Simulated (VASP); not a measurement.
Input of a VASP 6.6.1 run:

File POSCAR:

```
RhPb3
1.0
    4.6862840000      0.0000000000      0.0000000000
    0.0000000000      4.6862840000      0.0000000000
    0.0000000000      0.0000000000      4.6862840000
Rh Pb
1 3
Direct
    0.0000000000      0.0000000000      0.0000000000
    0.0000000000      0.5000000000      0.5000000000
    0.5000000000      0.0000000000      0.5000000000
    0.5000000000      0.5000000000      0.0000000000
```

Contents of INCAR.step1:

```
SYSTEM = RhPb3
PREC = Accurate
ENCUT = 550
ISMEAR = 0
SIGMA = 0.0697
LREAL = .False.
LASPH = .True.
NELM = 120
NBANDS = 36
GGA = PE
ALGO = Normal
EDIFF = 1E-5
LWAVE = .True.
LCHARG = .False.
GGA_COMPAT = .False.
```

The input INCAR.step2:

```
SYSTEM = RhPb3
PREC = Accurate
ENCUT = 550
EDIFF = 1E-6
ISMEAR = 0
SIGMA = 0.0697
LREAL = .False.
LASPH = .True.
NELM = 120
ALGO = Normal
ISIF = 2
LWAVE = .False.
LCHARG = .False.
METAGGA = R2SCAN
LMIXTAU = .True.
NBANDS = 36
ISTART = 1
GGA_COMPAT = .False.
```

The input KPOINTS:

```
regular mesh
0
Gamma
  7 7 7
  0 0 0
```

Potentials or basis: VASP PAW PBE potentials, release 64 (Rh_pv, Pb_d).

The run is started by

```console
$ cat potpaw_PBE.64/Rh_pv/POTCAR potpaw_PBE.64/Pb_d/POTCAR > POTCAR
$ cp INCAR.step1 INCAR
$ mpirun -np 1 vasp_std > vasp.out
$ cp INCAR.step2 INCAR
$ mpirun -np 1 vasp_std > vasp.out
```

(1) Estimate the pressure.

(2) Estimate the band gap on the k mesh.

## Answers

(1) -2.5 GPa.

(2) zero (an odd number of electrons rules out a gap without spin polarisation).

Caveat: the PAW data sets were made with another functional, which shifts forces and pressure a little; spin-orbit coupling is left out, which moves the levels of the heavy elements.

Cost: the r2SCAN single point behind this (4 atoms in its input) took 4.5 min of wall time on one MPI rank of Intel Xeon 8481C. The host was shared with other jobs.
